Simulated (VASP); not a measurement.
SnSe:

```
CELL_PARAMETERS angstrom
0.00000 3.39084 3.39084
3.39084 0.00000 3.39084
3.39084 3.39084 0.00000
ATOMIC_POSITIONS crystal
Sn 0.00000 0.00000 0.00000
Se 0.75000 0.75000 0.75000
```

- Program: VASP 6.6.1
- Task: relaxation of cell and atoms
- Functional: HF
- Potentials or basis: VASP PAW PBE potentials, release 64 (Sn_d, Se)
- Cutoff: 600 eV
- k mesh: 4 × 4 × 4
- Occupations: fermi-dirac, width 0.05 eV
- Spin: no spin polarisation

At the start: pressure 2.5 GPa; volume 38.99 Å³/atom.

Problem. Where does the relaxation end?

Solution. Over 3 steps the energy falls by 20.2 meV/atom and the volume is 41.74 Å³/atom (+7.1 %); space group F-43m (No. 216, to 0.1 Å) before and after.

The path:
| step | energy change (eV) | largest force (eV/Å) | pressure (GPa) | volume (Å³) |
| --- | --- | --- | --- | --- |
| 1 | 0.0000 | 0.0000 | 2.48 | 77.97 |
| 2 | -0.0379 | 0.0000 | -0.55 | 84.98 |
| 3 | -0.0404 | 0.0000 | 0.00 | 83.47 |

Final structure:
```cif
data_structure
_symmetry_space_group_name_H-M 'P 1'
_symmetry_Int_Tables_number 1
_cell_length_a 4.9055
_cell_length_b 4.9055
_cell_length_c 4.9055
_cell_angle_alpha 60.000
_cell_angle_beta 60.000
_cell_angle_gamma 60.000
_cell_volume 83.47
loop_
_atom_site_label
_atom_site_type_symbol
_atom_site_fract_x
_atom_site_fract_y
_atom_site_fract_z
_atom_site_occupancy
Sn1 Sn 0.00000 0.00000 0.00000 1
Se1 Se 0.75000 0.75000 0.75000 1
```

Caveat: the PAW data sets were made with another functional, which shifts forces and pressure a little.

Cost: the HF cell relaxation behind this (2 atoms in its input) needed 40 min of wall time on one MPI rank of Intel Xeon 6975P-C (Granite Rapids). The command was `mpirun -np 1 vasp_std > vasp.out`. The host was shared with other jobs.
